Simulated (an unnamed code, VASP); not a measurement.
**One calculation of LiBr, two programs**

Contents of INCAR:

```
PREC     = Accurate       # precision mode
ENCUT    = 750            # plane-wave cutoff, eV
EDIFF    = 1E-6           # SCF threshold, eV
ISMEAR   = 0              # smearing method
SIGMA    = 0.01           # smearing width, eV
LREAL    = False          # projectors in reciprocal space
LASPH    = True           # aspherical terms in the spheres
NELM     = 200            # most SCF steps
ALGO     = Normal         # electronic algorithm
ISIF     = 2              # what is computed and relaxed
LWAVE    = False          # write WAVECAR
LCHARG   = False          # write CHGCAR
MAGMOM   = 0 0 0 0 0 0    # initial moments
LORBIT   = 11             # projections on sites
LSORBIT  = True           # spin-orbit coupling
GGA_COMPAT= False        
LORBMOM  = True         
GGA      = PE             # functional
NBANDS   = 22             # bands
```

KPOINTS

```
Automatic mesh
0
Gamma
  8 8 8
```

POSCAR

```
LiBr
1.0
    0.0000000000      2.7395485848      2.7395485848
    2.7395485848      0.0000000000      2.7395485848
    2.7395485848      2.7395485848      0.0000000000
Li Br
1 1
Direct
    0.0000000000      0.0000000000      0.0000000000
    0.5000000000      0.5000000000      0.5000000000
```

Input for the unnamed code:

```yaml
crystal:
  lattice:
    - [0.0, 2.7395485848, 2.7395485848]
    - [2.7395485848, 0.0, 2.7395485848]
    - [2.7395485848, 2.7395485848, 0.0]
  atoms:
    - { symbol: Li, position: [0.0, 0.0, 0.0] }
    - { symbol: Br, position: [0.5, 0.5, 0.5] }
kpoints:
  mp_grid: { grid: [8, 8, 8] }
  band_path:
    path:
      - [0.0, 0.0, 0.0]
      - [0.5, 0.0, 0.5]
      - [0.625, 0.25, 0.625]
      - [0.375, 0.375, 0.75]
      - [0.5, 0.5, 0.5]
      - [0.5, 0.25, 0.75]
      - [-0.083333, 0.0, 0.083333]
    npoints: 1
hamiltonian:
  xc: pbe
scf:
  occupations: { method: fixed }
  n_extra_bands: 8
magnetization:
  noncollinear: true
  spin_orbit: true
output:
  forces: true
  stress: true
  eigenvalues: true
```

Alike in both runs: task single point; functional PBE; k mesh 8 × 8 × 8; non-collinear spin, spin-orbit coupling.

|  | VASP | unnamed code |
| --- | --- | --- |
| version | VASP 6.6.1 | unnamed code |
| potentials or method | VASP PAW PBE potentials, release 64 (Li_sv, Br) | plane waves, PAW |
| plane-wave cutoff (eV) | 750 | 420 |
| occupations | gaussian, width 0.01 eV | fixed |
| valence electrons in the cell | 10 | 10 |

```tsv
	VASP	unnamed code	unnamed code less VASP
pressure (GPa)	0.4	0.5	+0.07
net moment per atom (μB)	0.00	0.00	0.000
```

Time and hardware:

|  | unnamed code | VASP |
| --- | --- | --- |
| wall time | 2.5 s | not given |
| run on | 2 threads | 1 core |
| processor | not recorded | AMD EPYC 9R45 (Zen 5) |
| launch command | `dft run input.yaml --threads 2 --pin off --max-ram 2211MiB --backend cpu --events-out ev --progress --plain --runs-dir out` | `mpirun -np 1 vasp_ncl > vasp.out` |

Each time is that of a single run on a shared host, so it is rough. A time includes anything else that the run computed. The unnamed code was a development build.
